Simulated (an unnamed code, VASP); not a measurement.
# One calculation of Mg, two programs

```
Mg
1.0
     5.52722    0.00000   -0.03056
     0.00000    5.43181    0.00000
    -2.50948    0.00000    4.66135
Mg
6
Direct
  0.00000 0.00000 0.00000
  0.00000 0.50000 0.50000
  0.33337 0.49770 0.16668
  0.66663 0.99770 0.33332
  0.66663 0.50230 0.83332
  0.33337 0.00230 0.66668
```

Alike in both runs: functional PBE; k mesh 4 × 4 × 4; occupations gaussian, width 0.1 eV; no spin polarisation.

The unnamed code relaxed the structure, and its values are those at the end. VASP's run is a single point on that final structure, the one shown.

|  | VASP | unnamed code |
| --- | --- | --- |
| version | VASP 6.6.1 | unnamed code |
| potentials or method | VASP PAW PBE potentials, release 64 (Mg) | scalar-relativistic, plane waves, PAW |
| plane-wave cutoff (eV) | 520 | 420 |
| valence electrons in the cell | 12 | 60 |

|  | VASP | unnamed code | unnamed code less VASP |
| --- | --- | --- | --- |
| gap on the k mesh at the Fermi level (eV) | none | none | - |
| pressure (GPa) | -0.3 | -0.1 | +0.12 |
| rms of the force components (eV/Å) | 0.003 | 0.003 | 0.0000 |

A gap of «none» marks a metal or a gap that the smearing closes. The functional is the same, so the differences come from potentials, cutoffs and numerics. VASP's potentials hold 12 valence electrons a cell and the unnamed code's 60, so a difference there can come from the potentials and not from the codes.
